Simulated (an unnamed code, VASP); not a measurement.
## YPd3 in VASP and in the unnamed code

File INCAR:

```
PREC = Accurate
ENCUT = 520
EDIFF = 1E-6
ISMEAR = -1
SIGMA = 0.02
LREAL = F
LASPH = T
NELM = 60
ALGO = Normal
ISIF = 2
LWAVE = F
LCHARG = F
NBANDS = 28
```

File KPOINTS:

```
regular mesh
0
Gamma
  4 4 4
```

The input POSCAR:

```
YPd3
1.0
    4.0680000000      0.0000000000      0.0000000000
    0.0000000000      4.0680000000      0.0000000000
    0.0000000000      0.0000000000      4.0680000000
Y Pd
1 3
Direct
    0.9930500000      0.9899600000      0.9744700000
    0.9975000000      0.4609800000      0.4918200000
    0.5183600000      0.9625667158      0.5227500000
    0.4963100000      0.5300600000      0.0007300000
```

Input for the unnamed code:

```yaml
crystal:
  lattice:
    - [4.068, 0.0, 0.0]
    - [0.0, 4.068, 0.0]
    - [0.0, 0.0, 4.068]
  atoms:
    - { symbol: "Y", position: [0.99305, 0.98996, 0.97447] }
    - { symbol: Pd, position: [0.9975, 0.46098, 0.49182] }
    - { symbol: Pd, position: [0.51836, 0.9625667158308752, 0.52275] }
    - { symbol: Pd, position: [0.49631, 0.53006, 0.00073] }
basis:
  ecutwfc: 540.0
  xc_grid: 2
kpoints:
  mp_grid:
    grid: [4, 4, 4]
hamiltonian:
  xc: lda
scf:
  convergence:
    dr2_threshold: 1.0e-09
  occupations:
    method: fermi_dirac
    width: 0.02
output:
  forces: true
  stress: true
```

Alike in both runs: task single point; functional LDA; k mesh 4 × 4 × 4; occupations fermi-dirac, width 0.02 eV; no spin polarisation.

|  | VASP | unnamed code |
| --- | --- | --- |
| version | VASP 6.6.1 | unnamed code |
| potentials or method | VASP PAW LDA potentials, release 64 (Y_sv, Pd), cutoff 520 eV | plane waves, PAW |
| valence electrons in the cell | 41 | 65 |

VASP gave:

- pressure (GPa): -2.3
- traceless stress, the component that is largest in VASP (GPa): -1.99
- rms of the force components (eV/Å): 0.697

Problem. Estimate the unnamed code's values.

Solution. Pressure (GPa): -2.6; traceless stress, the component that is largest in VASP (GPa): -1.98; rms of the force components (eV/Å): 0.689.

LDA's correlation is that of Perdew and Zunger in VASP and of Perdew and Wang (1992) in the unnamed code. Atom by atom the forces differ by 0.009 eV/Å (rms over components). VASP's potentials hold 41 valence electrons a cell and the unnamed code's 65, so a difference there can come from the potentials and not from the codes. The unnamed code's warnings: stress scf threshold loose.

The k mesh is coarse, so the values compare programs but aren't converged.
